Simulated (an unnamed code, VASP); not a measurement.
# One calculation of MgZn4O, two programs

```xyz
6
Lattice="0.0000 3.3750 3.3750 3.3750 0.0000 3.3750 3.3750 3.3750 0.0000" Properties=species:S:1:pos:R:3 pbc="T T T"
Mg    1.6875    1.6875    1.6875
Zn    4.2187    2.5312    2.5312
Zn    4.2187    4.2187    4.2187
Zn    2.5312    4.2187    2.5312
Zn    2.5312    2.5312    4.2187
O     0.0000    0.0000    0.0000
```

Change from the starting cell: species swapped into the MgCu4Sn type (F-43m, No. 216).

Alike in both runs: task relaxation of cell and atoms; functional PBE; k mesh 4 × 4 × 4; occupations gaussian, width 0.2 eV; no spin polarisation.

```csv
,VASP,unnamed code
version,VASP 6.6.1,unnamed code
potentials or method,"VASP PAW PBE potentials, release 64 (Mg, Zn, O), cutoff 600 eV","scalar-relativistic, plane waves, PAW"
valence electrons in the cell,56,64
```

|  | VASP | unnamed code | unnamed code less VASP |
| --- | --- | --- | --- |
| gap on the k mesh at the Fermi level, each at its own relaxed structure (eV) | none | none | - |
| relaxed volume (Å³/atom) | 15.74 | 15.73 | -0.005 |
| relaxed cell length with the largest relative difference (Å) | 5.111 | 5.111 | -0.0005 |

A gap of «none» marks a metal or a gap that the smearing closes. VASP's potentials hold 56 valence electrons a cell and the unnamed code's 64, so a difference there can come from the potentials and not from the codes.

The k mesh is coarse, so the values compare programs but aren't converged. Noted on VASP's run: the volume moved by over 15 %.

Cost of the runs:

|  | VASP | unnamed code |
| --- | --- | --- |
| wall time | not given | 46 s |
| run on | 1 core | 1 thread |
| processor | AMD EPYC 7R43 (Zen 3) | Intel Xeon at 2.5 GHz (Skylake/Cascade Lake) |
| launch command | `mpirun -np 1 vasp_std > vasp.out` | `dft run input.yaml --threads 1 --pin off --max-ram 2560MiB --backend cpu --events-out ev --progress --plain --runs-dir out` |

Each run was timed once on a host shared with other jobs, which can slow it. The unnamed code's time covers its whole relaxation, of 7 steps. The unnamed code was a development build. These times show the scale of the cost.
